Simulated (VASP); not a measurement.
## Zr6VCl8: single point with PBE

Crystal: Zr6VCl8.

```
CELL_PARAMETERS angstrom
0.00000 5.37238 5.37238
5.37238 0.00000 5.37238
5.37238 5.37238 0.00000
ATOMIC_POSITIONS crystal
Cl 0.25000 0.25000 0.25000
Cl 0.75000 0.75000 0.75000
Cl 0.75500 0.24500 0.24500
Cl 0.24500 0.75500 0.24500
Cl 0.24500 0.75500 0.75500
Cl 0.75500 0.24500 0.75500
Cl 0.24500 0.24500 0.75500
Cl 0.75500 0.75500 0.24500
V 0.00000 0.00000 0.00000
Zr 0.50000 0.00000 0.00000
Zr 0.50000 0.00000 0.50000
Zr 0.00000 0.50000 0.50000
Zr 0.00000 0.50000 0.00000
Zr 0.50000 0.50000 0.00000
Zr 0.00000 0.00000 0.50000
```

* Program: VASP 6.6.1
* Task: single point
* Functional: PBE
* Potentials or basis: VASP PAW PBE potentials, release 64 (Cl, V_sv, Zr_sv)
* Cutoff: 500 eV
* k mesh: 6 × 6 × 6
* Occupations: fermi-dirac, width 0.1 eV
* Spin: no spin polarisation

The pressure is -5.0 GPa, the largest force is 0.007 eV/Å and the band gap on the k mesh is zero (an odd number of electrons rules out a gap without spin polarisation).

Forces on the atoms (eV/Å):
```
Cl   0.000  0.000  0.000
Cl   0.000  0.000  0.000
Cl  -0.007  0.000  0.000
Cl   0.000 -0.007  0.000
Cl   0.007  0.000  0.000
Cl   0.000  0.007  0.000
Cl   0.000  0.000 -0.007
Cl   0.000  0.000  0.007
V    0.000  0.000  0.000
Zr   0.000  0.000  0.000
Zr   0.000  0.000  0.000
Zr   0.000  0.000  0.000
Zr   0.000  0.000  0.000
Zr   0.000  0.000  0.000
Zr   0.000  0.000  0.000
```

Levels at points of the mesh, in eV from the Fermi level:
```csv
k point,band 67,band 68,band 69,band 70,band 71,band 72,band 73,band 74
"(0.00, 0.00, 0.00)",-0.76,-0.55,-0.55,0.24,0.44,0.44,0.52,0.52
"(0.50, 0.00, 0.00)",-0.87,-0.56,-0.56,-0.20,0.22,0.22,0.40,0.40
"(0.50, 0.50, 0.00)",-0.41,-0.32,-0.22,-0.22,-0.19,0.02,0.02,0.05
```

Wall time 21 min on 1 thread of AMD EPYC 7R13 (shared host), peak memory 0.61 GiB.

Caveat: the cell stands under tension; an odd number of electrons without spin polarisation forces a metal; a magnetic or distorted state may lie lower; the run has no spin polarisation; semilocal functionals often make such compounds metallic where correlation or magnetic order opens a gap, which also shifts bond lengths. With open d or f shells a metallic result of PBE can be an artefact of self-interaction; +U or a hybrid may open a gap.
